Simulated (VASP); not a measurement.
# Co (P6_3/mmc) in VASP: a series of runs

Co is run at these levels: PBE; tasks: single point, relaxation of cell and atoms.

Program: VASP 6.6.1. These are calculated values, not measurements. Logs are shortened: lines on timing, memory, paths and dates and some standing lists are left out, and cuts for length are marked.

## (1) The cell of the first run

Symmetry: P6_3/mmc, No. 194, hexagonal system. The conventional cell has a = 2.454 Å, b = 2.454 Å, c = 3.957 Å, α = 90.00°, β = 90.00°, γ = 120.00°. Co (site symmetry -6m2) has 12 Co at 2.43 to 2.45 Å within 3.2 Å.

## (2) Single point, PBE

Input file INCAR:

```
SYSTEM = Co
PREC     = Accurate       ! precision mode
ENCUT    = 600            ! plane-wave cutoff, eV
EDIFF    = 1E-6           ! SCF threshold, eV
ISMEAR   = 1              ! smearing method
SIGMA    = 0.1            ! smearing width, eV
LREAL    = .FALSE.        ! projectors in reciprocal space
LASPH    = .TRUE.         ! aspherical terms in the spheres
NELM     = 120            ! most SCF steps
ALGO     = Normal         ! electronic algorithm
ISIF     = 2              ! what is computed and relaxed
LWAVE    = .FALSE.        ! write WAVECAR
LCHARG   = .FALSE.        ! write CHGCAR
GGA      = PE             ! functional
NBANDS   = 16             ! bands
GGA_COMPAT= .FALSE.
```

Input file KPOINTS:

```
regular mesh
0
G
  18 18 10
  0 0 0
```

Input file POSCAR:

```
Co
1.0
    2.4542714065      0.0000000287      0.0000000000
   -1.2271357281      2.1254613715      0.0000000000
    0.0000000000      0.0000000000      3.9567795573
Co
2
Direct
    0.3333333333      0.6666666667      0.2500000000
    0.6666666667      0.3333333333      0.7500000000
```

Potentials or basis: VASP PAW PBE potentials, release 64 (Co).

Launch:

```sh
> cat potpaw_PBE.64/Co/POTCAR > POTCAR
> mpirun -np 1 vasp_std > vasp.out
```

OUTCAR:

```text
SYSTEM = Co
   PREC = Accurate
   ENCUT = 600
   EDIFF = 1E-6
   ISMEAR = 1
   LREAL = .FALSE.
   LASPH = .TRUE.
   NELM = 120
   ISIF = 2
   GGA = PE

 ion  position               nearest neighbor table
   1  0.333  0.667  0.250-   2 2.43   2 2.43   2 2.43   2 2.43   2 2.43   2 2.43
   2  0.667  0.333  0.750-   1 2.43   1 2.43   1 2.43   1 2.43   1 2.43   1 2.43

  LATTYP: Found a hexagonal cell.
 ALAT       =     2.4542714065
 C/A-ratio  =     1.6122013021

  Lattice vectors:

 A1 = (   2.4542714065,   0.0000000287,   0.0000000000)
 A2 = (  -1.2271357281,   2.1254613715,   0.0000000000)
 A3 = (   0.0000000000,   0.0000000000,   3.9567795573)

Analysis of symmetry for initial positions (statically):
=====================================================================
 Subroutine PRICEL returns:
 Original cell was already a primitive cell.

 Routine SETGRP: Setting up the symmetry group for a
 hexagonal supercell.

 Subroutine GETGRP returns: Found 24 space group operations
 (whereof 12 operations were pure point group operations)
 out of a pool of 24 trial point group operations.

The static configuration has the point symmetry D_3d.
 The point group associated with its full space group is D_6h.

Analysis of symmetry for dynamics (positions and initial velocities):
=====================================================================
 Subroutine PRICEL returns:
 Original cell was already a primitive cell.

 Routine SETGRP: Setting up the symmetry group for a
 hexagonal supercell.

 Subroutine GETGRP returns: Found 24 space group operations
 (whereof 12 operations were pure point group operations)
 out of a pool of 24 trial point group operations.

The dynamic configuration has the point symmetry D_3d.
 The point group associated with its full space group is D_6h.

 Subroutine INISYM returns: Found 24 space group operations
 (whereof 12 operations are pure point group operations),
 and found     1 'primitive' translations

----------------------------------------------------------------------------------------

                                     Primitive cell

  volume of cell :      20.6404

  direct lattice vectors                    reciprocal lattice vectors
     2.454271407  0.000000029  0.000000000     0.407452896  0.235243046  0.000000000
    -1.227135728  2.125461372  0.000000000    -0.000000006  0.470486082  0.000000000
     0.000000000  0.000000000  3.956779557     0.000000000  0.000000000  0.252730784

  length of vectors
     2.454271407  2.454271407  3.956779557     0.470486082  0.470486082  0.252730784

  position of ions in fractional coordinates (direct lattice)
     0.333333333  0.666666667  0.250000000
     0.666666667  0.333333333  0.750000000

  ion indices of the primitive-cell ions
   primitive index   ion index
                 1           1
                 2           2

----------------------------------------------------------------------------------------

 KPOINTS: regular mesh

Automatic generation of k-mesh.
 Grid dimensions read from file:
 generate k-points for:   18   18   10

 Generating k-lattice:

  Cartesian coordinates                     Fractional coordinates (reciprocal lattice)
     0.022636272  0.013069058  0.000000000     0.055555556  0.000000000  0.000000000
    -0.000000000  0.026138116  0.000000000     0.000000000  0.055555556  0.000000000
     0.000000000  0.000000000  0.025273078     0.000000000  0.000000000  0.100000000

  Length of vectors
     0.026138116  0.026138116  0.025273078

  Shift w.r.t. Gamma in fractional coordinates (k-lattice)
     0.000000000  0.000000000  0.000000000

 Subroutine IBZKPT returns following result:
 ===========================================

 Found    222 irreducible k-points:

 Following reciprocal coordinates:
            Coordinates               Weight
  0.000000  0.000000  0.000000      1.000000
  0.055556  0.000000  0.000000      6.000000
  0.111111  0.000000  0.000000      6.000000
  0.166667  0.000000  0.000000      6.000000
  0.222222  0.000000  0.000000      6.000000
  0.277778  0.000000  0.000000      6.000000
[... 16 lines left out ...]
  0.333333  0.111111  0.000000     12.000000
  0.388889  0.111111  0.000000     12.000000
 [... further k-points ...]
   k-points           NKPTS =    222   k-points in BZ     NKDIM =    222   number of bands    NBANDS=     16
   number of dos      NEDOS =    301   number of ions     NIONS =      2
   total plane-waves  NPLWV =  12800
   dimension x,y,z NGX =    20 NGY =   20 NGZ =   32
   dimension x,y,z NGXF=    40 NGYF=   40 NGZF=   64
   ions per type =               2
   NGX,Y,Z   is equivalent  to a cutoff of  13.55, 13.55, 13.44 a.u.
   NGXF,Y,Z  is equivalent  to a cutoff of  27.09, 27.09, 26.89 a.u.
 SYSTEM =  Co
   PREC   = accura    normal or accurate (medium, high low for compatibility)
   ISTART =      0    job   : 0-new  1-cont  2-samecut
   ICHARG =      2    charge: 1-file 2-atom 10-const
[... 111 lines left out ...]
  band No.  band energies     occupation
      1       3.4632      2.00000
      2       6.8576      2.00000
      3       8.0629      2.00000
      4       8.2396      2.00000
      5       9.0349      2.00000
      6       9.3283      2.00000
[... 8 lines left out ...]
     15      30.3321      0.00000
     16      32.4206      0.00000

 k-point     6 :       0.2778    0.0000    0.0000
  band No.  band energies     occupation
      1       4.2896      2.00000
      2       6.9698      2.00000
      3       7.6150      2.00000
      4       8.1645      2.00000
      5       9.0215      2.00000
      6       9.1706      2.00000
[... 8 lines left out ...]
     15      29.0163      0.00000
     16      30.5906      0.00000

 k-point     7 :       0.3333    0.0000    0.0000
  band No.  band energies     occupation
      1       5.1293      2.00000
      2       6.9003      2.00000
      3       7.2678      2.00000
      4       8.2084      2.00000
      5       9.0318      2.00000
      6       9.1299      2.00000
[... 8 lines left out ...]
     15      27.9124      0.00000
     16      28.5896      0.00000

 k-point     8 :       0.3889   -0.0000    0.0000
  band No.  band energies     occupation
      1       5.8262      2.00000
      2       6.7598      2.00000
      3       7.0208      2.00000
      4       8.3563      2.00000
      5       8.9241      2.00000
      6       9.1377      2.00000
[... 8 lines left out ...]
     15      26.7569      0.00000
     16      27.0677      0.00000

 k-point     9 :       0.4444    0.0000    0.0000
  band No.  band energies     occupation
      1       6.2573      2.00000
      2       6.6234      2.00000
      3       6.8733      2.00000
      4       8.5712      2.00000
      5       8.8560      2.00000
      6       9.0711      2.00000
[... 8 lines left out ...]
     15      25.1931      0.00000
     16      26.5328      0.00000
[... 172 lines left out ...]
 k-point    19 :       0.1111    0.1111    0.0000
  band No.  band energies     occupation
      1       3.0666      2.00000
      2       6.7515      2.00000
      3       8.2756      2.00000
      4       8.3758      2.00000
      5       9.1252      2.00000
      6       9.2665      2.00000
[... 8 lines left out ...]
     15      28.5576      0.00000
     16      34.6475      0.00000

 k-point    20 :       0.1667    0.1111    0.0000
  band No.  band energies     occupation
      1       3.7626      2.00000
      2       7.0163      2.00000
      3       7.9364      2.00000
      4       8.0553      2.00000
      5       9.0552      2.00000
      6       9.0861      2.00000
[... 8 lines left out ...]
     15      27.1485      0.00000
     16      32.7573      0.00000

 k-point    21 :       0.2222    0.1111    0.0000
  band No.  band energies     occupation
      1       4.5729      2.00000
      2       7.1450      2.00000
      3       7.5598      2.00000
      4       7.9328      2.00000
      5       8.9384      2.00000
      6       9.0577      2.00000
[... 8 lines left out ...]
     15      26.1070      0.00000
     16      30.7482      0.00000

 k-point    22 :       0.2778    0.1111    0.0000
  band No.  band energies     occupation
      1       5.3974      2.00000
      2       7.0718      2.00000
      3       7.2615      2.00000
      4       7.9663      2.00000
      5       8.8326      2.00000
      6       9.1636      2.00000
[... 8 lines left out ...]
     15      25.2230      0.00000
     16      28.7993      0.00000

 k-point    23 :       0.3333    0.1111    0.0000
  band No.  band energies     occupation
      1       6.0776      2.00000
      2       6.9240      2.00000
      3       7.0472      2.00000
      4       8.1085      2.00000
      5       8.7735      2.00000
      6       9.1659      2.00000
[... 8 lines left out ...]
     15      24.5127      0.00000
     16      26.9799      0.00000

 k-point    24 :       0.3889    0.1111    0.0000
  band No.  band energies     occupation
      1       6.4824      2.00000
      2       6.7939      2.00000
      3       6.9186      2.00000
      4       8.3093      2.00000
      5       8.7565      2.00000
      6       9.0472      2.00000
[... 8 lines left out ...]
     15      23.9935      0.00000
     16      25.3970      0.00000

 [... further k-points ...]
[... 5 lines left out ...]
  --------------------------------------------------------------------------------------
  -------------------------------------------------------------------------------------
  Total       -0.1012129     -0.1012129     -0.1122707     -0.0000000      0.0000000      0.0000000
  in kB       -7.8564917     -7.8564917     -8.7148369     -0.0000000      0.0000000      0.0000000
  external PRESSURE =      -8.1426068 kB  Pullay stress =       0.0000000 kB

 VOLUME and BASIS-vectors are now :
 -----------------------------------------------------------------------------
  energy-cutoff  :      600.00
  volume of cell :       20.64
      direct lattice vectors                 reciprocal lattice vectors
     2.454271407  0.000000029  0.000000000     0.407452896  0.235243046  0.000000000
    -1.227135728  2.125461372  0.000000000    -0.000000006  0.470486082  0.000000000
     0.000000000  0.000000000  3.956779557     0.000000000  0.000000000  0.252730784

 POSITION                                       TOTAL-FORCE (eV/Angst)
 -----------------------------------------------------------------------------------
     -0.00000      1.41697      0.98919         0.000000      0.000000      0.000000
      1.22714      0.70849      2.96758        -0.000000     -0.000000      0.000000
 -----------------------------------------------------------------------------------
    total drift:                               -0.000000      0.000000     -0.000000

  FREE ENERGIE OF THE ION-ELECTRON SYSTEM (eV)
  ---------------------------------------------------
  free  energy   TOTEN  =       -13.6383209579 eV

  energy  without entropy=      -13.6391751852  energy(sigma->0) =      -13.63860570
```

It took 70 s on 1 thread of Oxide Virtual Turin-like, shared host; peak memory 0.16 GiB.

Results:

```yaml
Free_energy: -13.6383 eV
Pressure: -0.8 GPa
Band_gap_on_the_k_mesh: zero (bands 9 and 10 overlap by 1.53 eV)
```

Caveat: the run has no spin polarisation.

## (3) Relaxation of cell and atoms, PBE

This run uses another cell than the first one, of 10.64 Å³/atom.

Input file INCAR:

```
SYSTEM = Co
  PREC = Accurate
  ENCUT = 600
  EDIFF = 1E-7
  ISMEAR = 1
  SIGMA = 0.1
  LREAL = .FALSE.
  LASPH = .TRUE.
  NELM = 120
  ALGO = Normal
  ISIF = 3
  LWAVE = .FALSE.
  LCHARG = .FALSE.
  GGA = PE
  IBRION = 2
  NSW = 80
  EDIFFG = -0.005
  GGA_COMPAT = .FALSE.
  NELMIN = 4
```

KPOINTS is that of step 2.

Input file POSCAR:

```
Co
1.0
    2.4719999000      0.0000000000      0.0000000000
   -1.2360000000      2.1408147000      0.0000000000
    0.0000000000      0.0000000000      4.0211441000
Co
2
Direct
    0.3333333300      0.6666666700      0.2500000000
    0.6666666700      0.3333333300      0.7500000000
```

Potentials or basis: VASP PAW PBE potentials, release 64 (Co).

Launch:

```sh
> cat potpaw_PBE.64/Co/POTCAR > POTCAR
> mpirun -np 1 vasp_std > vasp.out
```

Wall time 5.4 min (1 thread of Oxide Virtual Turin-like, shared host); peak memory 0.17 GiB.

Results (log left out):

* Free energy: -13.6389 eV
* Relaxed volume: 10.28 Å³/atom
* Relaxed cell: a = 2.451 Å, b = 2.451 Å, c = 3.951 Å, α = 90.00°, β = 90.00°, γ = 120.00°
* Space group after relaxing (to 0.1 Å): P6_3/mmc (No. 194)
* Energy gained by relaxing: 9.7 meV/atom
* Ionic steps: 10
* Pressure after relaxing: 0.0 GPa
* Band gap on the k mesh: zero (bands 9 and 10 overlap by 1.53 eV)

The path:
```
step  energy change (eV)  largest force (eV/Å)  pressure (GPa)  volume (Å³)
   1              0.0000                0.0000           -7.93        21.28
   2              0.0119                0.0000           12.09        19.70
   3             -0.0191                0.0000            0.06        20.56
   4             -0.0191                0.0000            0.24        20.55
   5             -0.0194                0.0000            0.08        20.56
   6             -0.0194                0.0000            0.14        20.56
   7             -0.0194                0.0000            0.11        20.56
   8             -0.0194                0.0000            0.15        20.56
   9             -0.0194                0.0000           -0.19        20.58
  10             -0.0194                0.0000            0.03        20.57
```

Final structure:
```xyz
2
Lattice="2.4515 0.0000 0.0000 -1.2257 2.1231 0.0000 0.0000 0.0000 3.9513" Properties=species:S:1:pos:R:3 pbc="T T T"
Co    0.0000    1.4154    0.9878
Co    1.2257    0.7077    2.9635
```

Levels at points of the mesh, in eV from the Fermi level:
```csv
k point,band 5,band 6,band 7,band 8,band 9,band 10,band 11,band 12,band 13
"(0.00, 0.00, 0.00)",-1.92,-1.55,-1.55,-1.18,-1.18,-0.07,0.08,0.08,7.35
"(0.50, 0.00, 0.00)",-2.12,-1.90,-1.51,0.24,0.35,0.41,1.97,4.02,10.35
"(0.00, 0.00, 0.50)",-1.99,-1.99,-1.99,-1.99,-0.26,-0.26,-0.26,-0.26,15.93
"(0.50, 0.00, 0.50)",-1.04,-1.04,-0.38,-0.38,0.34,0.34,1.92,1.92,8.16
```

Caveat: the run has no spin polarisation.

## (4) Single point, PBE

This run uses another cell than the first one: it holds 36 atoms, not 2.

Input file INCAR:

```
SYSTEM = Co
  PREC = Accurate
  ENCUT = 600
  EDIFF = 1E-6
  ISMEAR = 1
  SIGMA = 0.1
  LREAL = Auto
  LASPH = .True.
  NELM = 120
  ALGO = Normal
  ISIF = 2
  LWAVE = .False.
  LCHARG = .True.
  GGA = PE
  LELF = .True.
  LVHAR = .True.
  NBANDS = 186
  GGA_COMPAT = .False.
```

Input file KPOINTS:

```
Automatic mesh
0
Gamma
  2 2 2
  0 0 0
```

Input file POSCAR:

```
Co
1.0
    7.3628142196      0.0000000860      0.0000000000
   -3.6814071843      6.3763841145      0.0000000000
    0.0000000000      0.0000000000      7.9135591145
Co
36
Direct
    0.1111111111      0.2222222222      0.1250000000
    0.2222222222      0.1111111111      0.3750000000
    0.1111111111      0.2222222222      0.6250000000
    0.2222222222      0.1111111111      0.8750000000
    0.1111111111      0.5555555556      0.1250000000
    0.2222222222      0.4444444444      0.3750000000
    0.1111111111      0.5555555556      0.6250000000
    0.2222222222      0.4444444444      0.8750000000
    0.1111111111      0.8888888889      0.1250000000
    0.2222222222      0.7777777778      0.3750000000
    0.1111111111      0.8888888889      0.6250000000
    0.2222222222      0.7777777778      0.8750000000
    0.4444444444      0.2222222222      0.1250000000
    0.5555555556      0.1111111111      0.3750000000
    0.4444444444      0.2222222222      0.6250000000
    0.5555555556      0.1111111111      0.8750000000
    0.4444444444      0.5555555556      0.1250000000
    0.5555555556      0.4444444444      0.3750000000
    0.4444444444      0.5555555556      0.6250000000
    0.5555555556      0.4444444444      0.8750000000
    0.4444444444      0.8888888889      0.1250000000
    0.5555555556      0.7777777778      0.3750000000
    0.4444444444      0.8888888889      0.6250000000
    0.5555555556      0.7777777778      0.8750000000
    0.7777777778      0.2222222222      0.1250000000
    0.8888888889      0.1111111111      0.3750000000
    0.7777777778      0.2222222222      0.6250000000
    0.8888888889      0.1111111111      0.8750000000
    0.7777777778      0.5555555556      0.1250000000
    0.8888888889      0.4444444444      0.3750000000
    0.7777777778      0.5555555556      0.6250000000
    0.8888888889      0.4444444444      0.8750000000
    0.7777777778      0.8888888889      0.1250000000
    0.8888888889      0.7777777778      0.3750000000
    0.7777777778      0.8888888889      0.6250000000
    0.8888888889      0.7777777778      0.8750000000
```

Launch:

```sh
> cat potpaw_PBE.64/Co/POTCAR > POTCAR
> mpirun -np 1 vasp_std > vasp.out
```

Run time: 19 min. Hardware: 1 thread of Oxide Virtual Turin-like, shared host; peak memory 0.6 GiB.

Results (log left out):

```yaml
Free_energy: -245.2306 eV
Pressure: -0.8 GPa
Band_gap_on_the_k_mesh: zero (bands 162 and 163 overlap by 0.29 eV)
```

Stress tensor (GPa, compression positive):
```
 0.19  0.00  0.00
 0.00  0.19  0.00
 0.00  0.00 -2.79
```

Levels at points of the mesh, in eV from the Fermi level:
```csv
k point,band 159,band 160,band 161,band 162,band 163,band 164,band 165,band 166,band 167,band 168
"(0.00, 0.00, 0.00)",-0.07,0.02,0.05,0.05,0.05,0.05,0.05,0.05,0.05,0.05
"(0.50, 0.00, 0.00)",0.12,0.14,0.14,0.14,0.14,0.27,0.27,0.29,0.29,0.29
"(0.00, 0.00, 0.50)",-0.15,-0.15,-0.15,-0.15,-0.15,-0.15,-0.15,-0.15,-0.15,-0.15
"(0.50, 0.00, 0.50)",-0.05,-0.05,-0.05,-0.05,-0.05,-0.05,-0.05,-0.05,-0.04,-0.04
```

Caveat: the k points lie up to 0.49 Å⁻¹ apart; the run has no spin polarisation.

## (5) Overview

```csv
task,cell,k mesh,gap on the mesh (eV),pressure (GPa)
single point,"a = 2.454, b = 2.454, c = 3.957 Å, angles 90.0, 90.0, 120.0°, 2 atoms, atomic positions A",18 × 18 × 10,none,-0.8
relaxation of cell and atoms,"relaxed from a = 2.472, b = 2.472, c = 4.021 Å, angles 90.0, 90.0, 120.0°, 2 atoms, atomic positions A",18 × 18 × 10,none,0.0
single point,"a = 7.363, b = 7.363, c = 7.914 Å, angles 90.0, 90.0, 120.0°, 36 atoms, atomic positions B",2 × 2 × 2,none,-0.8
```

Alike in all rows: level PBE; potentials or basis VASP PAW PBE potentials, release 64 (Co); no spin polarisation; cutoff (eV) 600; smearing methfessel-paxton 0.1 eV.

Caveats: some runs use coarse meshes; the run has no spin polarisation.

Total energies depend on the potentials used, so only differences within one code and one set of settings carry meaning.
